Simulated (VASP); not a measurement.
Sb, 2 atoms in the cell. The cell holds a slab with vacuum, 2 atoms: a = 4.372 Å, b = 4.372 Å, c = 17.633 Å, α = 90.00°, β = 90.00°, γ = 120.00°.  This cell differs from its parent crystal: plane stretched by 1.06.

- Program: VASP 6.6.1
- Task: single point
- Functional: PBE
- Potentials or basis: VASP PAW PBE potentials, release 64 (Sb)
- Cutoff: 400 eV
- k mesh: 9 × 9 × 1
- Occupations: fermi-dirac, width 0.05 eV
- Spin: no spin polarisation
- Dipole correction: yes
- Further INCAR settings: ALGO = Normal; EDIFF = 1e-06; NBANDS = 12; NELMDL = -8

Potentials or basis: VASP PAW PBE potentials, release 64 (Sb).

Command:

```sh
$ cat potpaw_PBE.64/Sb/POTCAR > POTCAR
$ mpirun -np 1 vasp_std > vasp.out
```

Hardware: 1 thread of Intel Xeon 8481C, on a shared host.

**Question.** Estimate the wall time of this run.

**Answer.** Wall time 49 s on 1 thread of Intel Xeon 8481C (shared host), peak memory 0.3 GiB. Counts: scf iterations 21, k points 12.
